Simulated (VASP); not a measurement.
# AlSi2N (R3m) in VASP: single point with PBE

Aim: the single point of AlSi2N with PBE.

Everything below comes from runs of VASP 6.6.1. Logs are shortened: lines on timing, memory, paths and dates and some standing lists are left out, and cuts for length are marked.

## Step 1: The cell of the first run

It takes space group R3m (No. 160, trigonal). The conventional cell has a = 3.446 Å, b = 3.446 Å, c = 17.782 Å, α = 90.00°, β = 90.00°, γ = 120.00°. Al (site symmetry 3m) has 3 N at 2.06 Å and 1 Si at 2.47 Å within 2.7 Å. Within 3.0 Å of Si (site symmetry 3m) lie 3 Si at 2.26 Å and 1 Al at 2.47 Å. Within 2.4 Å of Si (site symmetry 3m) lie 1 N at 1.82 Å and 3 Si at 2.26 Å. Within 2.4 Å of N (site symmetry 3m) lie 1 Si at 1.82 Å and 3 Al at 2.06 Å.

## Step 2: Single point, PBE

INCAR

```
PREC = Accurate ; ENCUT = 600
EDIFF = 1E-6 ; ISMEAR = 0
SIGMA = 0.1 ; LREAL = F
LASPH = T ; NELM = 120
ALGO = Normal ; ISIF = 2
LWAVE = F ; LCHARG = T
GGA = PE ; LELF = T
LVHAR = T ; NBANDS = 16
GGA_COMPAT = F
```

KPOINTS

```
Automatic mesh
0
Gamma
  6 6 6
```

POSCAR

```
AlSi2N
1.0
    1.7231457429      0.9948586585      5.9273084073
   -1.7231457429      0.9948586585      5.9273084073
    0.0000000000     -1.9897173171      5.9273084073
Al Si N
1 2 1
Direct
    0.9855847115      0.9855847115      0.9855847115
    0.1245259084      0.1245259084      0.1245259084
    0.5186416832      0.5186416832      0.5186416832
    0.6212476969      0.6212476969      0.6212476969
```

Potentials or basis: VASP PAW PBE potentials, release 64 (Al, Si, N).

Started as:

```bash
> cat potpaw_PBE.64/Al/POTCAR potpaw_PBE.64/Si/POTCAR potpaw_PBE.64/N/POTCAR > POTCAR
> mpirun -np 1 vasp_std > vasp.out
```

OUTCAR:

```text
PREC = Accurate
   ENCUT = 600
   EDIFF = 1E-6
   ISMEAR = 0
   LREAL = F
   LASPH = T
   NELM = 120
   ISIF = 2
   GGA = PE

 ion  position               nearest neighbor table
   1  0.986  0.986  0.986-   4 2.06   4 2.06   4 2.06   2 2.47   3 3.10   3 3.10   3 3.10
   2  0.125  0.125  0.125-   3 2.26   3 2.26   3 2.26   1 2.47
   3  0.519  0.519  0.519-   4 1.82   2 2.26   2 2.26   2 2.26   1 3.10   1 3.10   1 3.10
   4  0.621  0.621  0.621-   3 1.82   1 2.06   1 2.06   1 2.06

  LATTYP: Found a trigonal (rhomboedric) cell.
 ALAT       =     6.2523563524
 COS(alpha) =     0.8480899267

  Lattice vectors:

 A1 = (   1.7231457429,   0.9948586585,   5.9273084073)
 A2 = (  -1.7231457429,   0.9948586585,   5.9273084073)
 A3 = (   0.0000000000,  -1.9897173171,   5.9273084073)

Analysis of symmetry for initial positions (statically):
=====================================================================
 Subroutine PRICEL returns:
 Original cell was already a primitive cell.

 Routine SETGRP: Setting up the symmetry group for a
 trigonal (rhombohedral) supercell.

 Subroutine GETGRP returns: Found  6 space group operations
 (whereof  6 operations were pure point group operations)
 out of a pool of 12 trial point group operations.

The static configuration has the point symmetry C_3v.

Analysis of symmetry for dynamics (positions and initial velocities):
=====================================================================
 Subroutine PRICEL returns:
 Original cell was already a primitive cell.

 Routine SETGRP: Setting up the symmetry group for a
 trigonal (rhombohedral) supercell.

 Subroutine GETGRP returns: Found  6 space group operations
 (whereof  6 operations were pure point group operations)
 out of a pool of 12 trial point group operations.

The dynamic configuration has the point symmetry C_3v.

 Subroutine INISYM returns: Found  6 space group operations
 (whereof  6 operations are pure point group operations),
 and found     1 'primitive' translations

----------------------------------------------------------------------------------------

                                     Primitive cell

  volume of cell :      60.9666

  direct lattice vectors                    reciprocal lattice vectors
     1.723145743  0.994858658  5.927308407     0.290166982  0.167527985  0.056236880
    -1.723145743  0.994858658  5.927308407    -0.290166982  0.167527985  0.056236880
     0.000000000 -1.989717317  5.927308407     0.000000000 -0.335055970  0.056236880

  length of vectors
     6.252356352  6.252356352  6.252356352     0.339742682  0.339742682  0.339742682

  position of ions in fractional coordinates (direct lattice)
     0.985584712  0.985584712  0.985584712
     0.124525908  0.124525908  0.124525908
     0.518641683  0.518641683  0.518641683
     0.621247697  0.621247697  0.621247697

  ion indices of the primitive-cell ions
   primitive index   ion index
                 1           1
                 2           2
                 3           3
                 4           4

----------------------------------------------------------------------------------------

 KPOINTS: Automatic mesh

Automatic generation of k-mesh.
 Grid dimensions read from file:
 generate k-points for:    6    6    6

 Generating k-lattice:

  Cartesian coordinates                     Fractional coordinates (reciprocal lattice)
     0.048361164  0.027921331  0.009372813     0.166666667  0.000000000 -0.000000000
    -0.048361164  0.027921331  0.009372813     0.000000000  0.166666667 -0.000000000
     0.000000000 -0.055842662  0.009372813     0.000000000  0.000000000  0.166666667

  Length of vectors
     0.056623780  0.056623780  0.056623780

  Shift w.r.t. Gamma in fractional coordinates (k-lattice)
     0.000000000  0.000000000  0.000000000

 Subroutine IBZKPT returns following result:
 ===========================================

 Found     32 irreducible k-points:

 Following reciprocal coordinates:
            Coordinates               Weight
  0.000000  0.000000  0.000000      1.000000
  0.166667  0.000000  0.000000      6.000000
  0.333333  0.000000  0.000000      6.000000
  0.500000  0.000000  0.000000      3.000000
  0.166667  0.166667  0.000000      6.000000
  0.333333  0.166667  0.000000     12.000000
[... 16 lines left out ...]
  0.500000  0.500000  0.166667      6.000000
 -0.333333  0.500000  0.166667     12.000000
 [... further k-points ...]
   k-points           NKPTS =     32   k-points in BZ     NKDIM =     32   number of bands    NBANDS=     16
   number of dos      NEDOS =    301   number of ions     NIONS =      4
   total plane-waves  NPLWV = 125000
   dimension x,y,z NGX =    50 NGY =   50 NGZ =   50
   dimension x,y,z NGXF=   100 NGYF=  100 NGZF=  100
   ions per type =               1   2   1
   NGX,Y,Z   is equivalent  to a cutoff of  13.29, 13.29, 13.29 a.u.
   NGXF,Y,Z  is equivalent  to a cutoff of  26.59, 26.59, 26.59 a.u.
 SYSTEM =  unknown system
   PREC   = accura    normal or accurate (medium, high low for compatibility)
   ISTART =      0    job   : 0-new  1-cont  2-samecut
   ICHARG =      2    charge: 1-file 2-atom 10-const
   ISPIN  =      1    spin polarized calculation?
   LNONCOLLINEAR =      F non collinear calculations
   LSORBIT =      F    spin-orbit coupling
   LASPH  =      T    aspherical Exc in radial PAW
   ENCUT  =  600.0 eV  44.10 Ry    6.64 a.u.  12.49 12.49 12.49*2*pi/ulx,y,z
   NELM   =    120;   NELMIN=  2; NELMDL= -5     # of ELM steps
   EDIFF  = 0.1E-05   stopping-criterion for ELM
   LREAL  =      F    real-space projection
   EDIFFG = 0.1E-04   stopping-criterion for IOM
   NSW    =      0    number of steps for IOM
   IBRION =     -1    ionic relax: 0-MD 1-quasi-New 2-CG
   NFREE  =      0    steps in history (QN), initial steepest desc. (CG)
   ISIF   =      2    stress and relaxation
   ISYM   =      2    0-nonsym 1-usesym 2-fastsym
   POTIM  = 0.5000    time-step for ionic-motion
   TEBEG  =    0.0;   TEEND  =   0.0 temperature during run
   PSTRESS=    0.0 pullay stress
   NELECT =      16.0000    total number of electrons
   NUPDOWN=      -1.0000    fix difference up-down
   EMIN   =  10.00;   EMAX   =-10.00  energy-range for DOS
   EFERMI =   0.00;   METHOD = LEGACY
   ISMEAR =     0;   SIGMA  =   0.10  broadening in eV -4-tet -1-fermi 0-gaus
   EFERMI_NEDOS =   21; number of points for ismear=-14 and -15
   IALGO  =     38    algorithm
   IMIX   =      4    mixing-type and parameters
     AMIX     =   0.40;   BMIX     =  1.00
     AMIX_MAG =   1.60;   BMIX_MAG =  1.00
  volume/ion in A,a.u.               =      15.24       102.86
  Fermi-wavevector in a.u.,A,eV,Ry     =   1.048136  1.980689 14.947198  1.098588
  Thomas-Fermi vector in A             =   2.183045
   LORBIT       =      0    0 simple, 1 ext, 2 COOP (PROOUT), +10 PAW based schemes
   GGA     = PE    functional components
   LHFCALC =     F    Hartree Fock is set to
   AEXX    =    0.0000 exact exchange contribution
   IVDW    =     0    specifies the selected vdW correction
   LEPSILON=     F    determine dielectric tensor
   LRPA    =     F    only Hartree local field effects (RPA)
 non-spin polarized calculation
 Gauss-broadening in eV      SIGMA  =   0.10
  energy-cutoff  :      600.00
  volume of cell :       60.97
 maximum number of plane-waves:      2052
 NGX is ok and might be reduce to    50
   NGX = 25   NGY = 25   NGZ = 25

 number of electron      16.0000000 magnetization

 Free energy of the ion-electron system (eV)
  ---------------------------------------------------
  ext. energy  EPLUGINS =         0.00000000
  ---------------------------------------------------
  free energy    TOTEN  =       -23.96627147 eV

  energy without entropy =      -23.96339236  energy(sigma->0) =      -23.96483192

 E-fermi :   7.5495     XC(G=0): -10.0137

 val. band max:        7.4672985553   @ k =   0.3333   0.3333   0.1667
 cond. band min:       7.6084323155   @ k =   0.1667   0.0000   0.0000
 fundamental gap:      0.1411337603
 Fermi energy:         7.5494611948

 k-point     1 :       0.0000    0.0000    0.0000
  band No.  band energies     occupation
      1      -9.6130      2.00000
      2      -4.2629      2.00000
      3      -0.9527      2.00000
      4       3.2270      2.00000
      5       3.2270      2.00000
      6       4.9662      2.00000
[... 8 lines left out ...]
     15      12.9751      0.00000
     16      14.7973      0.00000

 k-point     2 :       0.1667    0.0000    0.0000
  band No.  band energies     occupation
      1      -9.4231      2.00000
      2      -3.9032      2.00000
      3      -0.6302      2.00000
      4       2.0656      2.00000
      5       3.0173      2.00000
      6       4.7973      2.00000
[... 8 lines left out ...]
     15      14.1749      0.00000
     16      15.3653      0.00000

 k-point     3 :       0.3333    0.0000    0.0000
  band No.  band energies     occupation
      1      -8.9969      2.00000
      2      -2.8904      2.00000
      3      -0.2299      2.00000
      4       0.9740      2.00000
      5       2.6447      2.00000
      6       2.8275      2.00000
[... 8 lines left out ...]
     15      15.2851      0.00000
     16      15.4328      0.00000

 k-point     4 :       0.5000    0.0000    0.0000
  band No.  band energies     occupation
      1      -8.7530      2.00000
      2      -1.9330      2.00000
      3      -0.6954      2.00000
      4       0.9688      2.00000
      5       1.7116      2.00000
      6       2.4769      2.00000
[... 8 lines left out ...]
     15      14.5037      0.00000
     16      15.4270      0.00000
[... 324 lines left out ...]
 k-point    22 :      -0.1667    0.3333    0.1667
  band No.  band energies     occupation
      1      -8.7612      2.00000
      2      -1.9047      2.00000
      3      -0.3682      2.00000
      4       0.6091      2.00000
      5       1.7691      2.00000
      6       2.2041      2.00000
[... 8 lines left out ...]
     15      15.2222      0.00000
     16      15.9630      0.00000

 k-point    23 :       0.5000    0.5000    0.1667
  band No.  band energies     occupation
      1      -8.9832      2.00000
      2      -3.0784      2.00000
      3      -0.0700      2.00000
      4       1.0849      2.00000
      5       2.6076      2.00000
      6       2.8946      2.00000
[... 8 lines left out ...]
     15      15.8002      0.00000
     16      16.2647      0.00000

 k-point    24 :      -0.3333    0.5000    0.1667
  band No.  band energies     occupation
      1      -8.7547      2.00000
      2      -1.9950      2.00000
      3      -0.4042      2.00000
      4       0.4844      2.00000
      5       1.8285      2.00000
      6       2.6107      2.00000
[... 8 lines left out ...]
     15      14.9611      0.00000
     16      16.4047      0.00000

 [... further k-points ...]

------------------------ aborting loop because EDIFF is reached ----------------------------------------

  FORCE on cell =-STRESS in cart. coord.  units (eV):
  Direction    XX          YY          ZZ          XY          YZ          ZX
  --------------------------------------------------------------------------------------
  -------------------------------------------------------------------------------------
  Total        0.3222153      0.3222153     -0.4271876      0.0000000      0.0000000     -0.0000000
  in kB        8.4676831      8.4676831    -11.2263092      0.0000000      0.0000000     -0.0000000
  external PRESSURE =       1.9030190 kB  Pullay stress =       0.0000000 kB

 VOLUME and BASIS-vectors are now :
 -----------------------------------------------------------------------------
  energy-cutoff  :      600.00
  volume of cell :       60.97
      direct lattice vectors                 reciprocal lattice vectors
     1.723145743  0.994858658  5.927308407     0.290166982  0.167527985  0.056236880
    -1.723145743  0.994858658  5.927308407    -0.290166982  0.167527985  0.056236880
     0.000000000 -1.989717317  5.927308407     0.000000000 -0.335055970  0.056236880

 POSITION                                       TOTAL-FORCE (eV/Angst)
 -----------------------------------------------------------------------------------
      0.00000     -0.00000     17.52559         0.000000     -0.000000      0.009098
      0.00000     -0.00000      2.21431         0.000000     -0.000000      0.377804
      0.00000     -0.00000      9.22245         0.000000      0.000000     -0.428938
      0.00000     -0.00000     11.04698         0.000000     -0.000000      0.042036
 -----------------------------------------------------------------------------------
    total drift:                                0.000000     -0.000000      0.000106

  FREE ENERGIE OF THE ION-ELECTRON SYSTEM (eV)
  ---------------------------------------------------
  free  energy   TOTEN  =       -23.9662714743 eV

  energy  without entropy=      -23.9633923621  energy(sigma->0) =      -23.96483192
```

Wall time 1.7 min (1 thread of Intel Xeon 8481C, shared host); peak memory 0.34 GiB.

What came out:

```
Free energy            : -23.9663 eV
Pressure               : 0.2 GPa
Largest force          : 0.429 eV/Å
Band gap on the k mesh : zero (bands 8 and 9 overlap by 1.41 eV)
```

Forces on the atoms (eV/Å):
```
Al   0.000  0.000  0.009
Si   0.000  0.000  0.378
Si   0.000  0.000 -0.429
N    0.000  0.000  0.042
```

Stress tensor (GPa, compression positive):
```
 0.85  0.00  0.00
 0.00  0.85  0.00
 0.00  0.00 -1.12
```

Levels at points of the mesh, in eV from the Fermi level:
| k point | band 6 | band 7 | band 8 | band 9 | band 10 | band 11 |
| --- | --- | --- | --- | --- | --- | --- |
| (0.00, 0.00, 0.00) | -2.58 | -1.10 | 0.68 | 0.68 | 3.87 | 3.87 |
| (0.50, 0.00, 0.00) | -5.07 | -3.88 | -1.55 | 0.85 | 1.68 | 2.68 |
| (0.50, 0.50, 0.00) | -5.08 | -2.15 | -1.30 | -0.73 | 1.28 | 2.20 |
| (0.50, 0.50, 0.50) | -4.32 | 0.59 | 0.59 | 0.92 | 2.57 | 3.98 |

The gap in the log of VASP goes by the Fermi energy; the results here count the filled bands.